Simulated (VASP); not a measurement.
# TaSi10N16 (a cell with a defect) in VASP: notebook, part 2 of 2

VASP 6.6.1. The steps go on from the part before.

**4. Single point, r2SCANh**

POSCAR reads:

```
TaSi10N16
1.0
    7.6633883300      0.0000000000      0.0000000000
   -3.8316941700      6.6366889800      0.0000000000
    0.0000000000      0.0000000000      5.8522780000
Si Ta N
10 1 16
Direct
    0.2394799800      0.8363237900      0.3535013800
    0.8163720200      0.5904796100      0.1103560200
    0.1707798800      0.3957253100      0.3938385500
    0.5299756500      0.6436164800      0.3874809300
    0.7509877500      0.1785967800      0.1278336100
    0.2286471600      0.8176655300      0.8727146300
    0.8454654600      0.6192038900      0.6154640100
    0.1628422000      0.4019446000      0.8950917000
    0.5903171300      0.7733325800      0.8781370200
    0.7755307900      0.1727624200      0.6098257600
    0.4457622000      0.2338311300     -0.2507754900
    0.3141905700      0.6584058300      0.3793765600
    0.6664634200      0.3400111300      0.0657069600
    0.9675407700      0.6894937900      0.3571190000
    0.3104562300      0.9507319400      0.1063806500
    0.6570628700      0.6944145200      0.1242187200
    0.3871777400      0.3808039800      0.4504232600
    0.0196386400      0.3347738100      0.1450706900
    0.6953183900      0.0468432700      0.3691212700
    0.3283691400      0.6586214600      0.8607731400
    0.7189282200      0.3655759400      0.6106183100
    0.9699780500      0.6887039100      0.8711169000
    0.2870533400      0.9530582000      0.6192465600
    0.6842859400      0.7172199200      0.6327488200
    0.2994277100      0.2956089000      0.9366778200
    0.0323112900      0.3054494900      0.6390540900
    0.6919757100      0.0343865300      0.8689142100
```

INCAR.step1 reads:

```
  PREC = Accurate
  ENCUT = 580
  EDIFF = 1E-5
  ISMEAR = -1
  SIGMA = 0.01
  LREAL = F
  LASPH = T
  NELM = 120
  ALGO = Normal
  ISIF = 2
  LWAVE = T
  LCHARG = F
  NBANDS = 84
  GGA = PE
  NELECT = 134.0
  GGA_COMPAT = F
```

INCAR.step2 reads:

```
  PREC = Accurate
  ENCUT = 580
  EDIFF = 1E-6
  ISMEAR = -1
  SIGMA = 0.01
  LREAL = F
  LASPH = T
  NELM = 120
  ALGO = Normal
  ISIF = 2
  LWAVE = F
  LCHARG = F
  METAGGA = R2SCAN
  LHFCALC = T
  AEXX = 0.1
  LMIXTAU = T
  PRECFOCK = Fast
  NBANDS = 84
  ISTART = 1
  NELECT = 134.0
  GGA_COMPAT = F
```

KPOINTS reads:

```
Automatic mesh
0
Gamma
  1 1 1
```

Potentials or basis: VASP PAW PBE potentials, release 64 (Si, Ta_pv, N).

Run with:

```console
cat potpaw_PBE.64/Si/POTCAR potpaw_PBE.64/Ta_pv/POTCAR potpaw_PBE.64/N/POTCAR > POTCAR
cp INCAR.step1 INCAR
mpirun -np 1 vasp_gam > vasp.out
cp INCAR.step2 INCAR
mpirun -np 1 vasp_gam > vasp.out
```

OUTCAR:

```text
PREC = Accurate
   ENCUT = 580
   EDIFF = 1E-6
   ISMEAR = -1
   LREAL = F
   LASPH = T
   NELM = 120
   ISIF = 2
   METAGGA = R2SCAN
   LHFCALC = T
   AEXX = 0.1
   PRECFOCK = Fast
   ISTART = 1
   NELECT = 134.0

 ion  position               nearest neighbor table
   1  0.239  0.836  0.354-  15 1.64  12 1.73  23 1.74  14 1.81   6 2.82   7 3.04   6 3.04
   2  0.816  0.590  0.110-  13 1.69  22 1.74  16 1.76  14 1.77   7 2.90   4 2.92   5 2.94   7 2.96
                             9 3.04   6 3.07
   3  0.171  0.396  0.394-  26 1.71  12 1.75  17 1.75  18 1.77   4 2.44  10 2.92   8 2.92   8 2.93

   4  0.530  0.644  0.387-  12 1.71  16 1.76  24 1.76  17 1.78   3 2.44   7 2.85   2 2.92   9 3.00
                             9 3.10
   5  0.751  0.179  0.128-  19 1.66  13 1.70  18 1.79  27 1.80  10 2.83   2 2.94  10 3.04   8 3.06
                             9 3.08
   6  0.229  0.818  0.873-  15 1.63  22 1.72  20 1.73  23 1.74   1 2.82  11 2.86   7 2.96   9 2.96
                             8 2.97   1 3.04   2 3.07
   7  0.845  0.619  0.615-  21 1.68  22 1.71  14 1.72  24 1.74   4 2.85   2 2.90   6 2.96   2 2.96
                             1 3.04  11 3.11   9 3.14
   8  0.163  0.402  0.895-  25 1.63  20 1.74  18 1.74  26 1.75   3 2.92   3 2.93   6 2.97   5 3.06
                            10 3.08   9 3.09  11 3.14
   9  0.590  0.773  0.878-  16 1.74  20 1.75  27 1.75  24 1.75   6 2.96   4 3.00   2 3.04   5 3.08
                            10 3.08   8 3.09   4 3.10   7 3.14
  10  0.776  0.173  0.610-  19 1.64  26 1.71  21 1.74  27 1.78   5 2.83  11 2.91   3 2.92   5 3.04
                             8 3.08   9 3.08
  11  0.446  0.234  0.749-  25 1.79  21 1.99  23 2.02  17 2.24  13 2.36   6 2.86  10 2.91   7 3.11
                             8 3.14
  12  0.314  0.658  0.379-   4 1.71   1 1.73   3 1.75
  13  0.666  0.340  0.066-   2 1.69   5 1.70  11 2.36
  14  0.968  0.689  0.357-   7 1.72   2 1.77   1 1.81
  15  0.310  0.951  0.106-   6 1.63   1 1.64
  16  0.657  0.694  0.124-   9 1.74   4 1.76   2 1.76
  17  0.387  0.381  0.450-   3 1.75   4 1.78  11 2.24
  18  0.020  0.335  0.145-   8 1.74   3 1.77   5 1.79
  19  0.695  0.047  0.369-  10 1.64   5 1.66
  20  0.328  0.659  0.861-   6 1.73   8 1.74   9 1.75
  21  0.719  0.366  0.611-   7 1.68  10 1.74  11 1.99
  22  0.970  0.689  0.871-   7 1.71   6 1.72   2 1.74
  23  0.287  0.953  0.619-   6 1.74   1 1.74  11 2.02
  24  0.684  0.717  0.633-   7 1.74   9 1.75   4 1.76
  25  0.299  0.296  0.937-   8 1.63  11 1.79
  26  0.032  0.305  0.639-   3 1.71  10 1.71   8 1.75
  27  0.692  0.034  0.869-   9 1.75  10 1.78   5 1.80

  LATTYP: Found a hexagonal cell.
 ALAT       =     7.6633883300
 C/A-ratio  =     0.7636671597

  Lattice vectors:

 A1 = (   7.6633883300,   0.0000000000,   0.0000000000)
 A2 = (  -3.8316941700,   6.6366889800,   0.0000000000)
 A3 = (   0.0000000000,   0.0000000000,   5.8522780000)

Analysis of symmetry for initial positions (statically):
=====================================================================
 Subroutine PRICEL returns:
 Original cell was already a primitive cell.

 Routine SETGRP: Setting up the symmetry group for a
 hexagonal supercell.

 Subroutine GETGRP returns: Found  1 space group operations
 (whereof  1 operations were pure point group operations)
 out of a pool of 24 trial point group operations.

The static configuration has the point symmetry C_1 .

Analysis of symmetry for dynamics (positions and initial velocities):
=====================================================================
 Subroutine PRICEL returns:
[... 125 lines left out ...]
 SYSTEM =  unknown system
   PREC   = accura    normal or accurate (medium, high low for compatibility)
   ISTART =      1    job   : 0-new  1-cont  2-samecut
   ICHARG =      0    charge: 1-file 2-atom 10-const
   ISPIN  =      1    spin polarized calculation?
   LNONCOLLINEAR =      F non collinear calculations
   LSORBIT =      F    spin-orbit coupling
   LASPH  =      T    aspherical Exc in radial PAW
   ENCUT  =  580.0 eV  42.63 Ry    6.53 a.u.  15.05 15.05 11.49*2*pi/ulx,y,z
   NELM   =    120;   NELMIN=  2; NELMDL=  0     # of ELM steps
   EDIFF  = 0.1E-05   stopping-criterion for ELM
   LREAL  =      F    real-space projection
   EDIFFG = 0.1E-04   stopping-criterion for IOM
   NSW    =      0    number of steps for IOM
   IBRION =     -1    ionic relax: 0-MD 1-quasi-New 2-CG
   NFREE  =      0    steps in history (QN), initial steepest desc. (CG)
   ISIF   =      2    stress and relaxation
   ISYM   =      3    0-nonsym 1-usesym 2-fastsym
   POTIM  = 0.5000    time-step for ionic-motion
   TEBEG  =    0.0;   TEEND  =   0.0 temperature during run
   PSTRESS=    0.0 pullay stress
   NELECT =     134.0000    total number of electrons
   NUPDOWN=      -1.0000    fix difference up-down
   EMIN   =  10.00;   EMAX   =-10.00  energy-range for DOS
   EFERMI =   0.00;   METHOD = LEGACY
   ISMEAR =    -1;   SIGMA  =   0.01  broadening in eV -4-tet -1-fermi 0-gaus
   EFERMI_NEDOS =   21; number of points for ismear=-14 and -15
   IALGO  =     38    algorithm
   IMIX   =      1    mixing-type and parameters
     AMIX     =   0.40;   BMIX     =  1.00
     AMIX_MAG =   1.60;   BMIX_MAG =  1.00
  volume/ion in A,a.u.               =      11.02        74.39
  Fermi-wavevector in a.u.,A,eV,Ry     =   1.254712  2.371062 21.419678  1.574302
  Thomas-Fermi vector in A             =   2.388504
   LORBIT       =      0    0 simple, 1 ext, 2 COOP (PROOUT), +10 PAW based schemes
   METAGGA = R2SCAN    functional components
   LHFCALC =     T    Hartree Fock is set to
   PRECFOCK=fast      Normal, Fast or Accurate (Low or Medium for compatibility)
   ENCUT4O =  -1.0   cutoff for four orbital integrals eV
   NKREDX  =     1    reduce k-point grid by
   NKREDY  =     1    reduce k-point grid by
   NKREDZ  =     1    reduce k-point grid by
   AEXX    =    0.1000 exact exchange contribution
   HFSCREEN=    0.0000 screening length (either q_TF or 0.3 A-1)
   HFSCREENC=   0.0000 screening length for correlation (either q_TF or 0.3 A-1)
   ENCUTFOCK=  -1.0 apply spherical cutoff to Coloumb kernel
   IVDW    =     0    specifies the selected vdW correction
   LEPSILON=     F    determine dielectric tensor
   LRPA    =     F    only Hartree local field effects (RPA)
 non-spin polarized calculation
  energy-cutoff  :      580.00
  volume of cell :      297.64
 maximum number of plane-waves:      4704
  NGX = 32; NGY = 32; NGZ = 24

 number of electron     134.0000002 magnetization

 Free energy of the ion-electron system (eV)
  ---------------------------------------------------
  ext. energy  EPLUGINS =         0.00000000
  ---------------------------------------------------
  free energy    TOTEN  =      -301.18674303 eV

  energy without entropy =     -301.18674303  energy(sigma->0) =     -301.18674303

 E-fermi :   5.6919     XC(G=0): -10.3258

 val. band max:        5.3461207334   @ k =   0.0000   0.0000   0.0000
 cond. band min:       9.2169974971   @ k =   0.0000   0.0000   0.0000
 fundamental gap:      3.8708767637
 Fermi energy:         5.6919479124

 k-point     1 :       0.0000    0.0000    0.0000
  band No.  band energies     occupation
      1     -31.2639      2.00000
      2     -31.1666      2.00000
      3     -31.0163      2.00000
      4     -14.4550      2.00000
      5     -13.1955      2.00000
      6     -12.6699      2.00000
[... 71 lines left out ...]
     78      12.3443      0.00000
     79      12.5113      0.00000
 [bands above 79 left out]

------------------------ aborting loop because EDIFF is reached ----------------------------------------

  FORCE on cell =-STRESS in cart. coord.  units (eV):
  Direction    XX          YY          ZZ          XY          YZ          ZX
  --------------------------------------------------------------------------------------
  -------------------------------------------------------------------------------------
  Total       37.0916477     29.7213560     29.6825138      1.0101493      2.0267088     -9.0964957
  in kB      199.6592622    159.9859905    159.7769087      5.4374953     10.9094959    -48.9651911
  external PRESSURE =     173.1407205 kB  Pullay stress =       0.0000000 kB

 VOLUME and BASIS-vectors are now :
 -----------------------------------------------------------------------------
  energy-cutoff  :      580.00
  volume of cell :      297.64
      direct lattice vectors                 reciprocal lattice vectors
     7.663388330  0.000000000  0.000000000     0.130490582  0.075338772  0.000000000
    -3.831694170  6.636688980  0.000000000     0.000000000  0.150677545  0.000000000
     0.000000000  0.000000000  5.852278000     0.000000000  0.000000000  0.170873632

 POSITION                                       TOTAL-FORCE (eV/Angst)
 -----------------------------------------------------------------------------------
     -1.36931      5.55042      2.06879         0.030208     -0.048998     -0.116093
      3.99364      3.91883      0.64583        -0.053581      0.022346     -0.063523
     -0.20755      2.62631      2.30485         0.067176      0.131534      0.121522
      1.59527      4.27148      2.26765        -0.115064     -0.163493      0.036608
      5.07078      1.18529      0.74812        -0.007496      0.024194      0.056576
     -1.38083      5.42659      5.10737        -0.046708     -0.017384      0.149106
[... 19 lines left out ...]
     -0.92278      2.02717      3.73992        -0.107128      0.140919     -0.045273
      5.17112      0.22821      5.08513         0.004223      0.015889     -0.024089
 -----------------------------------------------------------------------------------
    total drift:                                0.000571     -0.000531      0.004803

  FREE ENERGIE OF THE ION-ELECTRON SYSTEM (eV)
  ---------------------------------------------------
  free  energy   TOTEN  =      -301.1867430311 eV

  energy  without entropy=     -301.1867430311  energy(sigma->0) =     -301.18674303
```

Wall time 2 min (1 thread of AMD EPYC 9R45 (Zen 5), shared host); peak memory 0.47 GiB.

Results:

```
Free energy   : -301.1867 eV
Largest force : 0.468 eV/Å
```

Forces in eV/Å, atoms in the order of the input:
```
Si   0.030 -0.049 -0.116
Si  -0.054  0.022 -0.064
Si   0.067  0.132  0.122
Si  -0.115 -0.163  0.037
Si  -0.007  0.024  0.057
Si  -0.047 -0.017  0.149
Si  -0.011 -0.084  0.025
Si   0.235 -0.134  0.005
Si   0.006  0.041 -0.011
Si   0.113  0.082 -0.074
Ta  -0.376  0.108  0.177
N    0.136 -0.120  0.000
N    0.351  0.152  0.059
N   -0.011 -0.108  0.078
N   -0.066 -0.457 -0.072
N   -0.022 -0.102 -0.001
N   -0.280  0.261 -0.069
N    0.127  0.036 -0.081
N   -0.010  0.460  0.038
N   -0.059 -0.006  0.082
N    0.070  0.026  0.100
N    0.058 -0.089 -0.100
N    0.090 -0.095  0.175
N   -0.071 -0.225 -0.033
N   -0.050  0.147 -0.414
N   -0.107  0.141 -0.045
N    0.004  0.016 -0.024
```

Levels at points of the mesh, in eV from the Fermi level:
| k point | band 64 | band 65 | band 66 | band 67 | band 68 | band 69 | band 70 | band 71 |
| --- | --- | --- | --- | --- | --- | --- | --- | --- |
| (0.00, 0.00, 0.00) | -0.75 | -0.71 | -0.50 | -0.35 | 3.53 | 3.71 | 4.54 | 4.73 |

Caveat: the k points lie up to 1.07 Å⁻¹ apart; the cell carries a net charge on a neutralising background, which shifts energy and pressure; the cell is charged against a uniform background, so pressure and absolute levels hang on convention; the PAW data sets were made with another functional, which shifts forces and pressure a little; spin-orbit coupling is left out, which moves the levels of the heavy elements.
